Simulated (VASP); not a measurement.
Input of a VASP 6.6.1 run:

Contents of INCAR:

```
ALGO = Normal ; EDIFF = 1E-7
EDIFFG = -0.01 ; ENCUT = 500
GGA = CA ; GGA_COMPAT = F
IBRION = 2 ; ISIF = 3
ISMEAR = -1 ; LASPH = T
LCHARG = F ; LREAL = F
LWAVE = F ; NELM = 120
NELMIN = 4 ; NSW = 80
PREC = Accurate ; SIGMA = 0.05
```

Contents of KPOINTS:

```
k-points
0
Gamma
  6 6 6
```

Contents of POSCAR:

```
InBi
1.0
    0.0000000000      3.3835400000      3.3835400000
    3.3835400000      0.0000000000      3.3835400000
    3.3835400000      3.3835400000      0.0000000000
In Bi
1 1
Direct
    0.0000000000      0.0000000000      0.0000000000
    0.2500000000      0.2500000000      0.2500000000
```

Potentials or basis: VASP PAW LDA potentials, release 64 (In_d, Bi_d).

The run is started by

```sh
$ cat potpaw_LDA.64/In_d/POTCAR potpaw_LDA.64/Bi_d/POTCAR > POTCAR
$ mpirun -np 1 vasp_std > vasp.out
```

(1) Predict the relaxed cell.

(2) Estimate the band gap on the k mesh.

Answers

(1) a = 4.703 Å, b = 4.703 Å, c = 4.703 Å, α = 60.00°, β = 60.00°, γ = 60.00°.

(2) zero (bands 14 and 15 overlap by 0.22 eV).

Caveat: spin-orbit coupling is left out, which moves the levels of the heavy elements.

Cost: the LDA cell relaxation behind this (2 atoms in its input) took 58 s of wall time on one MPI rank of Intel Xeon 8481C. The host was shared with other jobs, which can slow a run.
